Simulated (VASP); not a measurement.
Set up this calculation in VASP 6.6.1, as the native input.

```
Task                   : single point
Functional             : PBE
Potentials or basis    : VASP PAW PBE potentials, release 64 (V_sv, N)
Cutoff                 : 520 eV
k mesh                 : 16 × 16 × 16
Occupations            : gaussian, width 0.15 eV
Spin                   : no spin polarisation
Dipole correction      : no
Further INCAR settings : ALGO = Normal; EDIFF = 1e-06; NBANDS = 32
```

The structure of VN2 lies in POSCAR:

```
VN2
1.0
   -2.0456815399      2.0456815399      2.3600290217
    2.0456815399     -2.0456815399      2.3600290217
    2.0456815399      2.0456815399     -2.3600290217
V N
2 4
Direct
    0.2500000000      0.2500000000      0.0000000000
    0.7500000000      0.7500000000      0.0000000000
    0.1135731475      0.6135731475      0.7271462950
    0.6135731475      0.8864268525      0.5000000000
    0.8864268525      0.3864268525      0.2728537050
    0.3864268525      0.1135731475      0.5000000000
```

This cell differs from its parent crystal: strain -0.050 along x and y, -0.050 along z.

One way to write it, as run:

INCAR

```
  ALGO = Normal
  EDIFF = 1E-6
  ENCUT = 520
  GGA = PE
  ISIF = 2
  ISMEAR = 0
  LASPH = T
  LCHARG = F
  LREAL = F
  LWAVE = F
  NBANDS = 32
  NELM = 100
  PREC = Accurate
  SIGMA = 0.15
```

KPOINTS

```
k-points
0
Gamma
  16 16 16
```

Potentials or basis: VASP PAW PBE potentials, release 64 (V_sv, N).

The run is started by

```sh
$ cat potpaw_PBE.64/V_sv/POTCAR potpaw_PBE.64/N/POTCAR > POTCAR
$ mpirun -np 1 vasp_std > vasp.out
```

It gave:

```yaml
Pressure: 72.0 GPa
Largest_force: 1.482 eV/Å
Band_gap_on_the_k_mesh: zero (band 23 reaches 14.34 eV, above the bottom of band 24 at 13.90 eV)
```

Caveat: the cell differs from its parent crystal (strain -0.050 along x and y, -0.050 along z); the run has no spin polarisation; forces of over 1 eV/Å act on the atoms, so gaps and moduli don't describe the material at rest.

Wall time 6.8 min on 1 thread of Intel(R) Xeon(R) Platinum 8259CL CPU @ 2.50GHz (Skylake/Cascade Lake), on a shared host, peak memory 0.43 GiB.
